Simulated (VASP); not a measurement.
# AlN (Cm) in VASP: further runs

AlN is run at these levels: r2SCAN; tasks: single point.

Program: VASP 6.6.1. These are calculated values, not measurements. Logs are shortened: lines on timing, memory, paths and dates and some standing lists are left out, and cuts for length are marked.

**1. The cell of the first run**

It takes space group Cm (No. 8, monoclinic). The conventional cell has a = 5.388 Å, b = 3.111 Å, c = 10.206 Å, α = 90.00°, β = 102.71°, γ = 90.00°. Within 2.6 Å of Al (site symmetry m) lie 5 N at 1.89 to 2.51 Å. Al (site symmetry m) has 4 N at 1.89 to 1.92 Å within 2.5 Å. Within 2.5 Å of Al (site symmetry m) lie 4 N at 1.89 to 1.92 Å. Within 2.5 Å of Al (site symmetry m) lie 4 N at 1.89 to 1.92 Å. N (site symmetry m) has 5 Al at 1.89 to 2.51 Å and 1 N at 2.53 Å within 2.6 Å. Within 2.5 Å of N (site symmetry m) lie 4 Al at 1.89 to 1.92 Å. Within 2.5 Å of N (site symmetry m) lie 4 Al at 1.89 to 1.92 Å. N (site symmetry m) has 4 Al at 1.89 to 1.92 Å and 1 N at 2.53 Å within 2.6 Å.

**2. Single point, r2SCAN (the part above a cut slid along it)**

POSCAR reads:

```
AlN
1.0
   -3.1110021516      0.0000000000      0.0000000000
   -1.5555010758     -2.6942068945      0.0000000000
   -1.9445318949     -1.1226760129      9.9560000000
Al N
4 4
Direct
   -0.0432592917     -0.0432592917      0.9037500000
    0.1650907083      0.1650907083      0.4037500000
    0.6025990417      0.6025990417      0.1537500000
    0.3942490417      0.3942490417      0.6537500000
    0.2932259583      0.2932259583      0.0962500000
    0.0848759583      0.0848759583      0.5962500000
    0.5223842917      0.5223842917      0.3462500000
    0.3140342917      0.3140342917      0.8462500000
```

INCAR.step1 reads:

```
SYSTEM = AlN
  PREC = Accurate
  ENCUT = 520
  ISMEAR = 0
  SIGMA = 0.05
  LREAL = .FALSE.
  LASPH = .TRUE.
  NELM = 100
  NBANDS = 26
  GGA = PE
  ALGO = Normal
  EDIFF = 1E-4
  LWAVE = .TRUE.
  LCHARG = .FALSE.
```

INCAR.step2 reads:

```
SYSTEM = AlN
  PREC = Accurate
  ENCUT = 520
  EDIFF = 1E-6
  ISMEAR = 0
  SIGMA = 0.05
  LREAL = .FALSE.
  LASPH = .TRUE.
  NELM = 100
  ALGO = Normal
  ISIF = 2
  LWAVE = .FALSE.
  LCHARG = .TRUE.
  METAGGA = R2SCAN
  LMIXTAU = .TRUE.
  LELF = .TRUE.
  LVHAR = .TRUE.
  NBANDS = 26
  ISTART = 1
```

KPOINTS reads:

```
regular mesh
0
G
  8 8 3
  0 0 0
```

Potentials or basis: VASP PAW PBE potentials, release 64 (Al, N).

Command:

```console
cat potpaw_PBE.64/Al/POTCAR potpaw_PBE.64/N/POTCAR > POTCAR
cp INCAR.step1 INCAR
mpirun -np 1 vasp_std > vasp.out
cp INCAR.step2 INCAR
mpirun -np 1 vasp_std > vasp.out
```

OUTCAR:

```text
SYSTEM = AlN
   PREC = Accurate
   ENCUT = 520
   EDIFF = 1E-6
   ISMEAR = 0
   LREAL = .FALSE.
   LASPH = .TRUE.
   NELM = 100
   ISIF = 2
   METAGGA = R2SCAN
   ISTART = 1

 ion  position               nearest neighbor table
   1  0.957  0.957  0.904-   8 1.89   8 1.89   8 1.89   5 2.51   5 2.51   3 2.83   4 3.07   4 3.07
                             4 3.07   3 3.23   3 3.23
   2  0.165  0.165  0.404-   7 1.89   7 1.89   7 1.89   6 1.92   3 3.07   4 3.07   4 3.07   3 3.07
                             3 3.07   4 3.07
   3  0.603  0.603  0.154-   5 1.89   5 1.89   5 1.89   7 1.92   1 2.83   2 3.07   2 3.07   2 3.07
                             1 3.23   1 3.23
   4  0.394  0.394  0.654-   6 1.89   6 1.89   6 1.89   8 1.92   1 3.07   2 3.07   2 3.07   1 3.07
                             1 3.07   2 3.07
   5  0.293  0.293  0.096-   3 1.89   3 1.89   3 1.89   1 2.51   1 2.51
   6  0.085  0.085  0.596-   4 1.89   4 1.89   4 1.89   2 1.92
   7  0.522  0.522  0.346-   2 1.89   2 1.89   2 1.89   3 1.92
   8  0.314  0.314  0.846-   1 1.89   1 1.89   1 1.89   4 1.92

  LATTYP: Found a base centered monoclinic cell.
 ALAT       =     5.3884137890
 B/A-ratio  =     0.5773502692
 C/A-ratio  =     1.8940739464
 COS(beta)  =    -0.2200019703

  Lattice vectors:

 A1 = (   3.1110021516,   0.0000000000,   0.0000000000)
 A2 = (   1.5555010758,   2.6942068945,   0.0000000000)
 A3 = (  -1.9445318949,  -1.1226760129,   9.9560000000)

Analysis of symmetry for initial positions (statically):
=====================================================================
 Subroutine PRICEL returns:
 Original cell was already a primitive cell.

 Routine SETGRP: Setting up the symmetry group for a
 base centered monoclinic supercell.

 Subroutine GETGRP returns: Found  2 space group operations
 (whereof  2 operations were pure point group operations)
 out of a pool of  4 trial point group operations.

The static configuration has the point symmetry C_1h.

Analysis of symmetry for dynamics (positions and initial velocities):
=====================================================================
 Subroutine PRICEL returns:
 Original cell was already a primitive cell.

 Routine SETGRP: Setting up the symmetry group for a
 base centered monoclinic supercell.

 Subroutine GETGRP returns: Found  2 space group operations
 (whereof  2 operations were pure point group operations)
[... 117 lines left out ...]
   NSW    =      0    number of steps for IOM
   IBRION =     -1    ionic relax: 0-MD 1-quasi-New 2-CG
   NFREE  =      0    steps in history (QN), initial steepest desc. (CG)
   ISIF   =      2    stress and relaxation
   ISYM   =      2    0-nonsym 1-usesym 2-fastsym
   POTIM  = 0.5000    time-step for ionic-motion
   TEBEG  =    0.0;   TEEND  =   0.0 temperature during run
   PSTRESS=    0.0 pullay stress
   NELECT =      32.0000    total number of electrons
   NUPDOWN=      -1.0000    fix difference up-down
   EMIN   =  10.00;   EMAX   =-10.00  energy-range for DOS
   EFERMI =   0.00;   METHOD = LEGACY
   ISMEAR =     0;   SIGMA  =   0.05  broadening in eV -4-tet -1-fermi 0-gaus
   EFERMI_NEDOS =   21; number of points for ismear=-14 and -15
   IALGO  =     38    algorithm
   IMIX   =      4    mixing-type and parameters
     AMIX     =   0.40;   BMIX     =  1.00
     AMIX_MAG =   1.60;   BMIX_MAG =  1.00
  volume/ion in A,a.u.               =      10.43        70.39
  Fermi-wavevector in a.u.,A,eV,Ry     =   1.189377  2.247596 19.247033  1.414617
  Thomas-Fermi vector in A             =   2.325485
   LORBIT       =      0    0 simple, 1 ext, 2 COOP (PROOUT), +10 PAW based schemes
   METAGGA = R2SCAN    functional components
   LHFCALC =     F    Hartree Fock is set to
   AEXX    =    0.0000 exact exchange contribution
   IVDW    =     0    specifies the selected vdW correction
   LEPSILON=     F    determine dielectric tensor
   LRPA    =     F    only Hartree local field effects (RPA)
 non-spin polarized calculation
 Gauss-broadening in eV      SIGMA  =   0.05
  energy-cutoff  :      520.00
  volume of cell :       83.45
 maximum number of plane-waves:      2260
   NGX = 11   NGY = 11   NGZ = 37

 number of electron      31.9999993 magnetization

 Free energy of the ion-electron system (eV)
  ---------------------------------------------------
  ext. energy  EPLUGINS =         0.00000000
  ---------------------------------------------------
  free energy    TOTEN  =       -74.98150309 eV

  energy without entropy =      -74.98150309  energy(sigma->0) =      -74.98150309

 E-fermi :   6.8637     XC(G=0): -11.4494

 val. band max:        6.6146595779   @ k =   0.1250   0.0000  -0.0000
 cond. band min:      10.0073500096   @ k =   0.0000   0.0000   0.0000
 fundamental gap:      3.3926904317
 Fermi energy:         6.8636953672

 k-point     1 :       0.0000    0.0000    0.0000
  band No.  band energies     occupation
      1      -9.9975      2.00000
      2      -9.0958      2.00000
      3      -9.0160      2.00000
      4      -7.7669      2.00000
      5      -0.0263      2.00000
      6       2.6048      2.00000
[... 685 lines left out ...]
     25      17.5171      0.00000
     26      18.3544      0.00000

 [... further k-points ...]

------------------------ aborting loop because EDIFF is reached ----------------------------------------

  FORCE on cell =-STRESS in cart. coord.  units (eV):
  Direction    XX          YY          ZZ          XY          YZ          ZX
  --------------------------------------------------------------------------------------
  -------------------------------------------------------------------------------------
  Total       -2.2738358     -4.1774308      3.8357598      1.6485617     -1.2059599     -2.0887850
  in kB      -43.6569642    -80.2054180     73.6454372     31.6518895    -23.1540682    -40.1040447
  external PRESSURE =     -16.7389817 kB  Pullay stress =       0.0000000 kB

 VOLUME and BASIS-vectors are now :
 -----------------------------------------------------------------------------
  energy-cutoff  :      520.00
  volume of cell :       83.45
      direct lattice vectors                 reciprocal lattice vectors
    -3.111002152  0.000000000  0.000000000    -0.321439829  0.185583372 -0.041854158
    -1.555501076 -2.694206895  0.000000000     0.000000000 -0.371166744 -0.041854158
    -1.944531895 -1.122676013  9.956000000     0.000000000  0.000000000  0.100441945

 POSITION                                       TOTAL-FORCE (eV/Angst)
 -----------------------------------------------------------------------------------
     -6.22200     -3.59228      8.99774         0.053054      0.030631      0.025602
     -1.55550     -0.89807      4.01974        -0.005740     -0.003314      0.015861
     -3.11100     -1.79614      1.53074         0.245901      0.141971      1.189578
     -3.11100     -1.79614      6.50874         0.071312      0.041172     -0.090942
     -1.55550     -0.89807      0.95826        -0.921625     -0.532101      0.430903
     -1.55550     -0.89807      5.93626         0.022027      0.012717     -0.104452
     -3.11100     -1.79614      3.44726        -0.062242     -0.035935     -0.049157
     -3.11100     -1.79614      8.42526         0.597313      0.344859     -1.417393
 -----------------------------------------------------------------------------------
    total drift:                               -0.007646     -0.004414     -0.011943

  FREE ENERGIE OF THE ION-ELECTRON SYSTEM (eV)
  ---------------------------------------------------
  free  energy   TOTEN  =       -74.9815030921 eV

  energy  without entropy=      -74.9815030921  energy(sigma->0) =      -74.98150309
```

OSZICAR.step1:

```text
N       E                     dE             d eps       ncg     rms          rms(c)
DAV:   1     0.108853048123E+03    0.10885E+03   -0.14669E+04  2964   0.110E+03
DAV:   2    -0.576390143856E+02   -0.16649E+03   -0.15397E+03  3964   0.226E+02
DAV:   3    -0.673447753523E+02   -0.97058E+01   -0.96458E+01  4002   0.560E+01
DAV:   4    -0.674305290093E+02   -0.85754E-01   -0.85701E-01  3504   0.600E+00
DAV:   5    -0.674317117647E+02   -0.11828E-02   -0.11825E-02  3956   0.704E-01    0.172E+01
DAV:   6    -0.578049600748E+02    0.96268E+01   -0.30212E+01  3674   0.293E+01    0.596E+00
DAV:   7    -0.578305581276E+02   -0.25598E-01   -0.14350E+00  3608   0.661E+00    0.412E+00
DAV:   8    -0.577954064429E+02    0.35152E-01   -0.13381E-01  3776   0.264E+00    0.647E-01
DAV:   9    -0.577897772114E+02    0.56292E-02   -0.27267E-02  4032   0.896E-01    0.301E-01
DAV:  10    -0.577907072199E+02   -0.93001E-03   -0.35489E-03  3662   0.360E-01    0.115E-01
DAV:  11    -0.577907244458E+02   -0.17226E-04   -0.36347E-04  3504   0.162E-01
   1 F= -.57790724E+02 E0= -.57790724E+02  d E =-.122916E-17
```

Wall time 4 min (1 thread of Intel Xeon 6975P-C (Granite Rapids), shared host); peak memory 0.26 GiB.

Results:

```yaml
Free_energy: -74.9815 eV
Pressure: -1.7 GPa
Largest_force: 1.576 eV/Å
Band_gap_on_the_k_mesh: 3.39 eV (least direct gap 3.41 eV)
```

Forces on the atoms (eV/Å):
```
Al   0.053  0.031  0.026
Al  -0.006 -0.003  0.016
Al   0.246  0.142  1.190
Al   0.071  0.041 -0.091
N   -0.922 -0.532  0.431
N    0.022  0.013 -0.104
N   -0.062 -0.036 -0.049
N    0.597  0.345 -1.417
```

Stress tensor (GPa, compression positive):
```
-4.37  3.17 -4.01
 3.17 -8.02 -2.32
-4.01 -2.32  7.36
```

Caveat: the cell differs from its parent crystal (the part above a cut slid along it); the stress differs along the axes, from -8 to 7 GPa; the PAW data sets were made with another functional, which shifts forces and pressure a little. A k mesh can miss the band edges.

**3. Single point, r2SCAN (the part above a cut slid along it)**

POSCAR reads:

```
AlN
1.0
   -3.1110021516      0.0000000000      0.0000000000
   -1.5555010758     -2.6942068945      0.0000000000
   -2.7219713325     -1.5715308816      9.9560000000
Al N
4 4
Direct
   -0.1938240417     -0.1938240417      0.9037500000
    0.0978259583      0.0978259583      0.4037500000
    0.5769842917      0.5769842917      0.1537500000
    0.2853342917      0.2853342917      0.6537500000
    0.2771907083      0.2771907083      0.0962500000
   -0.0144592917     -0.0144592917      0.5962500000
    0.4646990417      0.4646990417      0.3462500000
    0.1730490417      0.1730490417      0.8462500000
```

INCAR.step1 reads:

```
SYSTEM = AlN
PREC = Accurate
ENCUT = 520
ISMEAR = 0
SIGMA = 0.05
LREAL = .FALSE.
LASPH = .TRUE.
NELM = 100
NBANDS = 26
GGA = PE
ALGO = Normal
EDIFF = 1E-4
LWAVE = .TRUE.
LCHARG = .FALSE.
```

INCAR.step2 reads:

```
SYSTEM = AlN
PREC = Accurate
ENCUT = 520
EDIFF = 1E-6
ISMEAR = 0
SIGMA = 0.05
LREAL = .FALSE.
LASPH = .TRUE.
NELM = 100
ALGO = Normal
ISIF = 2
LWAVE = .FALSE.
LCHARG = .FALSE.
METAGGA = R2SCAN
LMIXTAU = .TRUE.
NBANDS = 26
ISTART = 1
```

KPOINTS is that of step 2.

Potentials or basis: VASP PAW PBE potentials, release 64 (Al, N).

Command:

```console
cat potpaw_PBE.64/Al/POTCAR potpaw_PBE.64/N/POTCAR > POTCAR
cp INCAR.step1 INCAR
mpirun -np 1 vasp_std > vasp.out
cp INCAR.step2 INCAR
mpirun -np 1 vasp_std > vasp.out
```

OUTCAR:

```text
SYSTEM = AlN
   PREC = Accurate
   ENCUT = 520
   EDIFF = 1E-6
   ISMEAR = 0
   LREAL = .FALSE.
   LASPH = .TRUE.
   NELM = 100
   ISIF = 2
   METAGGA = R2SCAN
   ISTART = 1

 ion  position               nearest neighbor table
   1  0.806  0.806  0.904-   8 1.89   8 1.89   8 1.89   5 2.51   5 2.51   3 2.53   4 3.07   4 3.07
                             4 3.07
   2  0.098  0.098  0.404-   7 1.89   7 1.89   7 1.89   6 1.92   4 3.07   3 3.07   3 3.07   4 3.07
                             4 3.07   3 3.07
   3  0.577  0.577  0.154-   5 1.89   5 1.89   5 1.89   7 1.92   1 2.53   2 3.07   2 3.07   2 3.07

   4  0.285  0.285  0.654-   6 1.89   6 1.89   6 1.89   8 1.92   2 3.07   1 3.07   1 3.07   2 3.07
                             2 3.07   1 3.07
   5  0.277  0.277  0.096-   3 1.89   3 1.89   3 1.89   1 2.51   1 2.51
   6  0.986  0.986  0.596-   4 1.89   4 1.89   4 1.89   2 1.92
   7  0.465  0.465  0.346-   2 1.89   2 1.89   2 1.89   3 1.92
   8  0.173  0.173  0.846-   1 1.89   1 1.89   1 1.89   4 1.92

  LATTYP: Found a base centered monoclinic cell.
 ALAT       =     5.3884137890
 B/A-ratio  =     0.5773502692
 C/A-ratio  =     1.8940739464
 COS(beta)  =    -0.2200019703

  Lattice vectors:

 A1 = (  -3.1110021516,   0.0000000000,   0.0000000000)
 A2 = (  -1.5555010758,  -2.6942068945,   0.0000000000)
 A3 = (   1.9445318949,   1.1226760129,   9.9560000000)

Analysis of symmetry for initial positions (statically):
=====================================================================
 Subroutine PRICEL returns:
 Original cell was already a primitive cell.

 Routine SETGRP: Setting up the symmetry group for a
 base centered monoclinic supercell.

 Subroutine GETGRP returns: Found  2 space group operations
 (whereof  2 operations were pure point group operations)
 out of a pool of  4 trial point group operations.

The static configuration has the point symmetry C_1h.

Analysis of symmetry for dynamics (positions and initial velocities):
=====================================================================
 Subroutine PRICEL returns:
[... 147 lines left out ...]
   LHFCALC =     F    Hartree Fock is set to
   AEXX    =    0.0000 exact exchange contribution
   IVDW    =     0    specifies the selected vdW correction
   LEPSILON=     F    determine dielectric tensor
   LRPA    =     F    only Hartree local field effects (RPA)
 non-spin polarized calculation
 Gauss-broadening in eV      SIGMA  =   0.05
  energy-cutoff  :      520.00
  volume of cell :       83.45
 maximum number of plane-waves:      2262
   NGX = 11   NGY = 11   NGZ = 39

 number of electron      31.9999998 magnetization

 Free energy of the ion-electron system (eV)
  ---------------------------------------------------
  ext. energy  EPLUGINS =         0.00000000
  ---------------------------------------------------
  free energy    TOTEN  =       -75.28599821 eV

  energy without entropy =      -75.28599821  energy(sigma->0) =      -75.28599821

 E-fermi :   6.4916     XC(G=0): -11.4523

 val. band max:        6.2825214711   @ k =   0.0000   0.0000   0.0000
 cond. band min:       9.8658969463   @ k =   0.5000   0.0000   0.3333
 fundamental gap:      3.5833754752
 Fermi energy:         6.4915858119

 k-point     1 :       0.0000    0.0000    0.0000
  band No.  band energies     occupation
      1     -10.0031      2.00000
      2      -9.1248      2.00000
      3      -9.0928      2.00000
      4      -7.8666      2.00000
      5      -0.0280      2.00000
      6       2.5602      2.00000
[... 685 lines left out ...]
     25      17.3098      0.00000
     26      18.3105      0.00000

 [... further k-points ...]

------------------------ aborting loop because EDIFF is reached ----------------------------------------

  FORCE on cell =-STRESS in cart. coord.  units (eV):
  Direction    XX          YY          ZZ          XY          YZ          ZX
  --------------------------------------------------------------------------------------
  -------------------------------------------------------------------------------------
  Total       -2.1668864     -4.1493266      2.7635934      1.7168436      0.1005664      0.1741860
  in kB      -41.6035679    -79.6658253     53.0601639     32.9628818      1.9308443      3.3443184
  external PRESSURE =     -22.7364098 kB  Pullay stress =       0.0000000 kB

 VOLUME and BASIS-vectors are now :
 -----------------------------------------------------------------------------
  energy-cutoff  :      520.00
  volume of cell :       83.45
      direct lattice vectors                 reciprocal lattice vectors
    -3.111002152  0.000000000  0.000000000    -0.321439829  0.185583372 -0.058587786
    -1.555501076 -2.694206895  0.000000000     0.000000000 -0.371166744 -0.058587786
    -2.721971332 -1.571530882  9.956000000     0.000000000  0.000000000  0.100441945

 POSITION                                       TOTAL-FORCE (eV/Angst)
 -----------------------------------------------------------------------------------
     -6.22200     -3.59228      8.99774        -0.637022     -0.367785     -0.818739
     -1.55550     -0.89807      4.01974         0.002155      0.001244      0.162426
     -3.11100     -1.79614      1.53074         0.366543      0.211624      2.097360
     -3.11100     -1.79614      6.50874         0.040499      0.023382      0.180598
     -1.55550     -0.89807      0.95826        -0.103789     -0.059923     -0.731365
     -6.22200     -3.59228      5.93626         0.018013      0.010400     -0.223462
     -3.11100     -1.79614      3.44726        -0.035128     -0.020281     -0.183633
     -3.11100     -1.79614      8.42526         0.348729      0.201339     -0.483186
 -----------------------------------------------------------------------------------
    total drift:                               -0.007191     -0.004152     -0.014808

  FREE ENERGIE OF THE ION-ELECTRON SYSTEM (eV)
  ---------------------------------------------------
  free  energy   TOTEN  =       -75.2859982095 eV

  energy  without entropy=      -75.2859982095  energy(sigma->0) =      -75.28599821
```

OUTCAR.step1:

```text
SYSTEM = AlN
   PREC = Accurate
   ENCUT = 520
   ISMEAR = 0
   LREAL = .FALSE.
   LASPH = .TRUE.
   NELM = 100
[... 946 lines left out ...]
     -6.22200     -3.59228      5.93626         0.016732      0.009660     -0.200052
     -3.11100     -1.79614      3.44726        -0.034041     -0.019654     -0.158022
     -3.11100     -1.79614      8.42526         0.324074      0.187104     -0.451401
 -----------------------------------------------------------------------------------
    total drift:                                0.000019      0.000011      0.003227

  FREE ENERGIE OF THE ION-ELECTRON SYSTEM (eV)
  ---------------------------------------------------
  free  energy   TOTEN  =       -58.0688610136 eV

  energy  without entropy=      -58.0688610136  energy(sigma->0) =      -58.06886101
```

Run time: 3.8 min. Hardware: 1 thread of Intel Xeon 6975P-C (Granite Rapids), shared host; peak memory 0.26 GiB.

What came out:

```
Free energy            : -75.2860 eV
Pressure               : -2.3 GPa
Largest force          : 2.140 eV/Å
Band gap on the k mesh : 3.58 eV (least direct gap 3.92 eV)
```

Forces on the atoms (eV/Å):
```
Al  -0.637 -0.368 -0.819
Al   0.002  0.001  0.162
Al   0.367  0.212  2.097
Al   0.040  0.023  0.181
N   -0.104 -0.060 -0.731
N    0.018  0.010 -0.223
N   -0.035 -0.020 -0.184
N    0.349  0.201 -0.483
```

Stress tensor (GPa, compression positive):
```
-4.16  3.30  0.33
 3.30 -7.97  0.19
 0.33  0.19  5.31
```

Levels at points of the mesh, in eV from the valence-band top:
```tsv
k point	band 14	band 15	band 16	band 17	band 18	band 19
(0.00, 0.00, 0.00)	-0.65	-0.55	0.00	3.92	6.16	6.95
(0.50, 0.00, 0.00)	-1.78	-1.17	-0.77	3.72	5.90	6.13
(0.50, 0.50, 0.00)	-1.61	-1.12	-1.10	3.61	5.75	6.16
```

Caveat: the cell differs from its parent crystal (the part above a cut slid along it); the stress differs along the axes, from -8 to 5 GPa; the PAW data sets were made with another functional, which shifts forces and pressure a little. A k mesh can miss the band edges.

[end of part 1 of 2]
